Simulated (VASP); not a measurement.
Runs of VASP 6.6.1 on CsBr. The structure is that of space group Pm-3m (No. 221), or close to it. The cells are those of the table. 

```csv
cell,gap on the mesh (eV),pressure (GPa)
"a = 4.686 Å, 2 atoms",4.31,-2.0
"a = 4.089 Å, 2 atoms",(a),4.1
"a = 3.988 Å, 2 atoms",4.97,7.2
"a = 4.183 Å, 2 atoms",5.29,2.1
"a = 3.817 Å, 2 atoms",4.51,15.3
"a = 4.323 Å, 2 atoms",5.18,0.1
"a = 3.912 Å, 2 atoms",(b),10.2
```

Alike in all rows: task single point; level r2SCAN; potentials or basis VASP PAW PBE potentials, release 64 (Cs_sv, Br); no spin polarisation; k mesh 6 × 6 × 6; cutoff (eV) 550; smearing gaussian 0.01 eV.

Task: Estimate the missing entries.

Result: (a) 5.16; (b) 4.79.

Caveats: the PAW data sets were made with another functional, which shifts forces and pressure a little; spin-orbit coupling is left out, which moves the levels of the heavy elements; the cell stands under pressure (at least some runs).

A k mesh can miss the band edges, and the runs leave out spin-orbit coupling on Br, Cs.

Cost: 7 timed runs behind this (r2SCAN single point; inputs of 2 atoms) needed 28 to 46 s of wall time each (median 36 s), on one MPI rank of Intel Xeon Platinum 8559C (Emerald Rapids). Launch command: `mpirun -np 1 vasp_std > vasp.out`. The hosts were shared with other jobs.
